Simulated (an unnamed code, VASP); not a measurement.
**TaTe in VASP and in the unnamed code**

INCAR

```
SYSTEM = TaTe
PREC = Accurate ; ENCUT = 520
EDIFF = 1E-6 ; ISMEAR = 0
SIGMA = 0.05 ; LREAL = .FALSE.
LASPH = .TRUE. ; NELM = 150
ALGO = Fast ; ISIF = 2
LWAVE = .FALSE. ; LCHARG = .FALSE.
ISPIN = 2 ; MAGMOM = 1.29 0
LORBIT = 11 ; LMAXMIX = 4
GGA = PS ; NBANDS = 20
```

Contents of KPOINTS:

```
Automatic mesh
0
G
  8 8 8
  0 0 0
```

Contents of POSCAR:

```
TaTe
1.0
    0.0000000000      3.0545163649      3.1168534336
    3.1168534336      0.0000000000      3.1168534336
    3.1168534336      3.0545163649      0.0000000000
Ta Te
1 1
Direct
    0.0000000000      0.0000000000      0.0000000000
    0.2500000000      0.2500000000      0.2500000000
```

Input for the unnamed code:

```yaml
crystal:
  lattice:
    - [0.0, 3.0545163649, 3.1168534336]
    - [3.1168534336, 0.0, 3.1168534336]
    - [3.1168534336, 3.0545163649, 0.0]
  atoms:
    - { symbol: Ta, position: [0.0, 0.0, 0.0], spin: 1.29 }
    - { symbol: Te, position: [0.25, 0.25, 0.25] }
basis:
  ecutwfc: 420
  ecutrho_ratio: 4
kpoints:
  mp_grid: { grid: [8, 8, 8] }
hamiltonian:
  xc: pbesol
scf:
  occupations: { method: gaussian, width: 0.05 }
output:
  forces: true
  stress: true
  eigenvalues: true
  populations: true
magnetization:
  spin_polarized: true
```

Change from the starting cell: strain e2 = -0.02, atoms carried along.

Alike in both runs: task single point; functional PBEsol; k mesh 8 × 8 × 8; occupations gaussian, width 0.05 eV; collinear spin.

|  | VASP | unnamed code |
| --- | --- | --- |
| version | VASP 6.6.1 | unnamed code |
| potentials or method | VASP PAW PBE potentials, release 64 (Ta_pv, Te) | scalar-relativistic, plane waves, PAW |
| plane-wave cutoff (eV) | 520 | 420 |
| valence electrons in the cell | 17 | 29 |

VASP gave:

* gap on the k mesh at the Fermi level (eV): none
* pressure (GPa): 1.3
* traceless stress, the component that is largest in VASP (GPa): -0.12
* net moment per atom (μB): 0.89
* size of the moment on the site where the two differ most (μB): 1.21

Q: Which values does the unnamed code return?

A: gap on the k mesh at the Fermi level (eV): none; pressure (GPa): 1.2; traceless stress, the component that is largest in VASP (GPa): -0.13; net moment per atom (μB): 0.89; size of the moment on the site where the two differ most (μB): 1.06.

VASP's potentials were made for PBE, not for PBEsol. Site moments also hang on the region over which each program counts them. A gap of «none» marks a metal or a gap that the smearing closes. VASP's potentials hold 17 valence electrons a cell and the unnamed code's 29, so a difference there can come from the potentials and not from the codes.

Neither program's run includes spin-orbit coupling.
